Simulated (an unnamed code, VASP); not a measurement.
**La2O3: VASP beside the unnamed code**

```xyz
5
Lattice="3.9200 0.0000 0.0000 -1.9600 3.3948 0.0000 0.0000 0.0000 6.1000" Properties=species:S:1:pos:R:3 pbc="T T T"
La    0.0000    2.2632    1.4945
La    1.9600    1.1316    4.6055
O     0.0000    0.0000    0.0000
O     0.0000    2.2632    3.9345
O     1.9600    1.1316    2.1655
```

Alike in both runs: task single point; functional LDA; k mesh 6 × 6 × 4; occupations gaussian, width 0.1 eV; no spin polarisation.

|  | VASP | unnamed code |
| --- | --- | --- |
| version | VASP 6.6.1 | unnamed code |
| potentials or method | VASP PAW LDA potentials, release 64 (La, O) | scalar-relativistic, plane waves, PAW |
| plane-wave cutoff (eV) | 600 | 420 |
| valence electrons in the cell | 40 | 40 |

|  | VASP | unnamed code | unnamed code less VASP |
| --- | --- | --- | --- |
| gap on the k mesh at the Fermi level (eV) | 3.75 | 3.76 | +0.007 |
| least direct gap on the mesh (eV) | 3.82 | 3.83 | +0.009 |
| pressure (GPa) | -5.8 | -5.6 | +0.20 |
| traceless stress, the component that is largest in VASP (GPa) | 0.15 | 0.16 | +0.011 |
| rms of the force components (eV/Å) | 0.107 | 0.110 | +0.0027 |

The unnamed code warns that its potentials were made for another functional, while VASP's fit it. LDA's correlation is that of Perdew and Zunger in VASP and of Perdew and Wang (1992) in the unnamed code. Atom by atom the forces differ by 0.003 eV/Å (rms over components).

Spin-orbit coupling is off throughout.

How long it took:

- unnamed code: 0.88 s of wall time on 4 threads of an AMD EPYC 7R13 (Zen 3), started by `dft run input.yaml --threads 4 --pin off --max-ram 46080MiB --backend cpu --events-out ev --progress --plain --runs-dir out`.

Each run was timed once on a shared host, so it is rough. A time includes anything else that the run computed. The unnamed code was a development build.
